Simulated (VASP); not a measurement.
# Zn (Fm-3m) in VASP: single point with PBEsol

Aim: the single point of Zn with PBEsol.

Everything below comes from runs of VASP 6.6.1. Logs are shortened: lines on timing, memory, paths and dates and some standing lists are left out, and cuts for length are marked.

## (1) The cell of the first run

It takes space group Fm-3m (No. 225, cubic). Conventional cell: a = 3.843 Å, b = 3.843 Å, c = 3.843 Å, α = 90.00°, β = 90.00°, γ = 90.00°. Zn (site symmetry m-3m) has 12 Zn at 2.72 Å within 3.6 Å.

This isn't the form of Zn at room conditions, which is hcp.

## (2) Single point, PBEsol

The input, INCAR:

```
PREC = Accurate
ENCUT = 500
EDIFF = 1E-6
ISMEAR = 1
SIGMA = 0.1
LREAL = F
LASPH = T
NELM = 120
ALGO = Normal
ISIF = 2
LWAVE = F
LCHARG = F
GGA = PS
NBANDS = 12
GGA_COMPAT = F
```

The input, KPOINTS:

```
Automatic mesh
0
Gamma
  9 9 9
```

The input, POSCAR:

```
Zn
1.0
    0.0000000000      1.9217174159      1.9217174159
    1.9217174159      0.0000000000      1.9217174159
    1.9217174159      1.9217174159      0.0000000000
Zn
1
Direct
    0.0000000000      0.0000000000      0.0000000000
```

Potentials or basis: VASP PAW PBE potentials, release 64 (Zn).

The run is started by

```sh
$ cat potpaw_PBE.64/Zn/POTCAR > POTCAR
$ mpirun -np 1 vasp_std > vasp.out
```

OUTCAR:

```text
PREC = Accurate
   ENCUT = 500
   EDIFF = 1E-6
   ISMEAR = 1
   LREAL = F
   LASPH = T
   NELM = 120
   ISIF = 2
   GGA = PS

 ion  position               nearest neighbor table
   1  0.000  0.000  0.000-

  LATTYP: Found a face centered cubic cell.
 ALAT       =     3.8434348318

  Lattice vectors:

 A1 = (   0.0000000000,   1.9217174159,   1.9217174159)
 A2 = (   1.9217174159,   0.0000000000,   1.9217174159)
 A3 = (   1.9217174159,   1.9217174159,   0.0000000000)

Analysis of symmetry for initial positions (statically):
=====================================================================
 Subroutine PRICEL returns:
 Original cell was already a primitive cell.

 Routine SETGRP: Setting up the symmetry group for a
 face centered cubic supercell.

 Subroutine GETGRP returns: Found 48 space group operations
 (whereof 48 operations were pure point group operations)
 out of a pool of 48 trial point group operations.

The static configuration has the point symmetry O_h .

Analysis of symmetry for dynamics (positions and initial velocities):
=====================================================================
 Subroutine PRICEL returns:
 Original cell was already a primitive cell.

 Routine SETGRP: Setting up the symmetry group for a
 face centered cubic supercell.

 Subroutine GETGRP returns: Found 48 space group operations
 (whereof 48 operations were pure point group operations)
 out of a pool of 48 trial point group operations.

The dynamic configuration has the point symmetry O_h .

 Subroutine INISYM returns: Found 48 space group operations
 (whereof 48 operations are pure point group operations),
 and found     1 'primitive' translations

----------------------------------------------------------------------------------------

                                     Primitive cell

  volume of cell :      14.1938

  direct lattice vectors                    reciprocal lattice vectors
     0.000000000  1.921717416  1.921717416    -0.260183935  0.260183935  0.260183935
     1.921717416  0.000000000  1.921717416     0.260183935 -0.260183935  0.260183935
     1.921717416  1.921717416  0.000000000     0.260183935  0.260183935 -0.260183935

  length of vectors
     2.717718833  2.717718833  2.717718833     0.450651795  0.450651795  0.450651795

  position of ions in fractional coordinates (direct lattice)
     0.000000000  0.000000000  0.000000000

  ion indices of the primitive-cell ions
   primitive index   ion index
                 1           1

----------------------------------------------------------------------------------------

 KPOINTS: Automatic mesh

Automatic generation of k-mesh.
 Grid dimensions read from file:
 generate k-points for:    9    9    9

 Generating k-lattice:

  Cartesian coordinates                     Fractional coordinates (reciprocal lattice)
    -0.028909326  0.028909326  0.028909326     0.111111111  0.000000000  0.000000000
     0.028909326 -0.028909326  0.028909326     0.000000000  0.111111111  0.000000000
     0.028909326  0.028909326 -0.028909326     0.000000000  0.000000000  0.111111111

  Length of vectors
     0.050072422  0.050072422  0.050072422

  Shift w.r.t. Gamma in fractional coordinates (k-lattice)
     0.000000000  0.000000000  0.000000000

 Subroutine IBZKPT returns following result:
 ===========================================

 Found     35 irreducible k-points:

 Following reciprocal coordinates:
            Coordinates               Weight
  0.000000  0.000000  0.000000      1.000000
  0.111111  0.000000  0.000000      8.000000
  0.222222  0.000000  0.000000      8.000000
  0.333333  0.000000  0.000000      8.000000
  0.444444  0.000000  0.000000      8.000000
  0.111111  0.111111  0.000000      6.000000
[... 16 lines left out ...]
 -0.333333  0.333333  0.000000     12.000000
  0.444444  0.444444  0.000000      6.000000
 [... further k-points ...]
   k-points           NKPTS =     35   k-points in BZ     NKDIM =     35   number of bands    NBANDS=     12
   number of dos      NEDOS =    301   number of ions     NIONS =      1
   total plane-waves  NPLWV =   8000
   dimension x,y,z NGX =    20 NGY =   20 NGZ =   20
   dimension x,y,z NGXF=    40 NGYF=   40 NGZF=   40
   ions per type =               1
   NGX,Y,Z   is equivalent  to a cutoff of  12.23, 12.23, 12.23 a.u.
   NGXF,Y,Z  is equivalent  to a cutoff of  24.47, 24.47, 24.47 a.u.
 SYSTEM =  unknown system
   PREC   = accura    normal or accurate (medium, high low for compatibility)
   ISTART =      0    job   : 0-new  1-cont  2-samecut
   ICHARG =      2    charge: 1-file 2-atom 10-const
   ISPIN  =      1    spin polarized calculation?
   LNONCOLLINEAR =      F non collinear calculations
   LSORBIT =      F    spin-orbit coupling
   LASPH  =      T    aspherical Exc in radial PAW
   ENCUT  =  500.0 eV  36.75 Ry    6.06 a.u.   4.96  4.96  4.96*2*pi/ulx,y,z
   NELM   =    120;   NELMIN=  2; NELMDL= -5     # of ELM steps
   EDIFF  = 0.1E-05   stopping-criterion for ELM
   LREAL  =      F    real-space projection
   EDIFFG = 0.1E-04   stopping-criterion for IOM
   NSW    =      0    number of steps for IOM
   IBRION =     -1    ionic relax: 0-MD 1-quasi-New 2-CG
   NFREE  =      0    steps in history (QN), initial steepest desc. (CG)
   ISIF   =      2    stress and relaxation
   ISYM   =      2    0-nonsym 1-usesym 2-fastsym
   POTIM  = 0.5000    time-step for ionic-motion
   TEBEG  =    0.0;   TEEND  =   0.0 temperature during run
   PSTRESS=    0.0 pullay stress
   NELECT =      12.0000    total number of electrons
   NUPDOWN=      -1.0000    fix difference up-down
   EMIN   =  10.00;   EMAX   =-10.00  energy-range for DOS
   EFERMI =   0.00;   METHOD = LEGACY
   ISMEAR =     1;   SIGMA  =   0.10  broadening in eV -4-tet -1-fermi 0-gaus
   EFERMI_NEDOS =   21; number of points for ismear=-14 and -15
   IALGO  =     38    algorithm
   IMIX   =      4    mixing-type and parameters
     AMIX     =   0.40;   BMIX     =  1.00
     AMIX_MAG =   1.60;   BMIX_MAG =  1.00
  volume/ion in A,a.u.               =      14.19        95.78
  Fermi-wavevector in a.u.,A,eV,Ry     =   1.547993  2.925283 32.603410  2.396283
  Thomas-Fermi vector in A             =   2.653007
   LORBIT       =      0    0 simple, 1 ext, 2 COOP (PROOUT), +10 PAW based schemes
   GGA     = PS    functional components
   LHFCALC =     F    Hartree Fock is set to
   AEXX    =    0.0000 exact exchange contribution
   IVDW    =     0    specifies the selected vdW correction
   LEPSILON=     F    determine dielectric tensor
   LRPA    =     F    only Hartree local field effects (RPA)
 non-spin polarized calculation
 Methfessel and Paxton  Order N= 1 SIGMA  =   0.10
  energy-cutoff  :      500.00
  volume of cell :       14.19
 maximum number of plane-waves:       368
   NGX =  9   NGY =  9   NGZ =  9

 number of electron      12.0000009 magnetization

 Free energy of the ion-electron system (eV)
  ---------------------------------------------------
  ext. energy  EPLUGINS =         0.00000000
  ---------------------------------------------------
  free energy    TOTEN  =        -1.54686011 eV

  energy without entropy =       -1.54602382  energy(sigma->0) =       -1.54658134

 E-fermi :   3.3324     XC(G=0): -12.0794

 val. band max:        3.3060079684   @ k =  -0.4444   0.2222   0.0000
 cond. band min:       3.5670325071   @ k =  -0.3333   0.4444   0.2222
 fundamental gap:      0.2610245387
 Fermi energy:         3.3323744703

 k-point     1 :       0.0000    0.0000    0.0000
  band No.  band energies     occupation
      1      -7.5186      2.00000
      2      -4.3733      2.00000
      3      -4.3733      2.00000
      4      -4.3733      2.00000
      5      -3.9385      2.00000
      6      -3.9385      2.00000
      7      22.5817      0.00000
      8      22.5817      0.00000
      9      22.5817      0.00000
     10      22.8187      0.00000
     11      25.2757      0.00000
     12      25.2757      0.00000

 k-point     2 :       0.1111    0.0000    0.0000
  band No.  band energies     occupation
      1      -7.1318      2.00000
      2      -4.4047      2.00000
      3      -4.3296      2.00000
      4      -4.3296      2.00000
      5      -3.9489      2.00000
      6      -3.9489      2.00000
      7      17.8269      0.00000
      8      21.5790      0.00000
      9      21.5790      0.00000
     10      22.6279      0.00000
     11      26.9454      0.00000
     12      26.9454      0.00000

 k-point     3 :       0.2222    0.0000    0.0000
  band No.  band energies     occupation
      1      -6.0853      2.00000
      2      -4.3620      2.00000
      3      -4.2796      2.00000
      4      -4.2796      2.00000
      5      -3.9108      2.00000
      6      -3.9108      2.00000
      7      12.3347      0.00000
      8      20.4048      0.00000
      9      20.4048      0.00000
     10      22.2531      0.00000
     11      26.8236      0.00000
     12      26.8236      0.00000
[... 286 lines left out ...]
 k-point    23 :      -0.3333    0.3333    0.0000
  band No.  band energies     occupation
      1      -4.8176      2.00000
      2      -4.5542      2.00000
      3      -4.2675      2.00000
      4      -3.9431      2.00000
      5      -3.7226      2.00000
      6       2.6491      2.00000
      7       5.3834      0.00000
      8       7.0209      0.00000
      9      14.9657      0.00000
     10      18.1390      0.00000
     11      30.1447      0.00000
     12      32.4975      0.00000

 k-point    24 :       0.4444    0.4444    0.0000
  band No.  band energies     occupation
      1      -5.1557      2.00000
      2      -5.0535      2.00000
      3      -3.6422      2.00000
      4      -3.5683      2.00000
      5      -3.5683      2.00000
      6       1.0800      2.00000
      7       6.7499      0.00000
      8      12.3116      0.00000
      9      12.3116      0.00000
     10      16.0117      0.00000
     11      17.4458      0.00000
     12      40.4360      0.00000

 [... further k-points ...]

------------------------ aborting loop because EDIFF is reached ----------------------------------------

  FORCE on cell =-STRESS in cart. coord.  units (eV):
  Direction    XX          YY          ZZ          XY          YZ          ZX
  --------------------------------------------------------------------------------------
  -------------------------------------------------------------------------------------
  Total        0.0360703      0.0360703      0.0360703      0.0000000     -0.0000000     -0.0000000
  in kB        4.0715641      4.0715641      4.0715641      0.0000000     -0.0000000     -0.0000000
  external PRESSURE =       4.0715641 kB  Pullay stress =       0.0000000 kB

 VOLUME and BASIS-vectors are now :
 -----------------------------------------------------------------------------
  energy-cutoff  :      500.00
  volume of cell :       14.19
      direct lattice vectors                 reciprocal lattice vectors
     0.000000000  1.921717416  1.921717416    -0.260183935  0.260183935  0.260183935
     1.921717416  0.000000000  1.921717416     0.260183935 -0.260183935  0.260183935
     1.921717416  1.921717416  0.000000000     0.260183935  0.260183935 -0.260183935

 POSITION                                       TOTAL-FORCE (eV/Angst)
 -----------------------------------------------------------------------------------
      0.00000      0.00000      0.00000         0.000000      0.000000      0.000000
 -----------------------------------------------------------------------------------
    total drift:                                0.000000      0.000000      0.000000

  FREE ENERGIE OF THE ION-ELECTRON SYSTEM (eV)
  ---------------------------------------------------
  free  energy   TOTEN  =        -1.5468601064 eV

  energy  without entropy=       -1.5460238181  energy(sigma->0) =       -1.54658134
```

Run time: 5.4 s. Hardware: 1 thread of Intel Xeon (Emerald Rapids), shared host; peak memory 0.12 GiB.

What came out:

```yaml
Free_energy: -1.5469 eV
Pressure: 0.4 GPa
Band_gap_on_the_k_mesh: zero (bands 6 and 7 overlap by 1.54 eV)
```

Caveat: the PAW data sets were made with another functional, which shifts forces and pressure a little.

The gap in the log of VASP goes by the Fermi energy; the results here count the filled bands.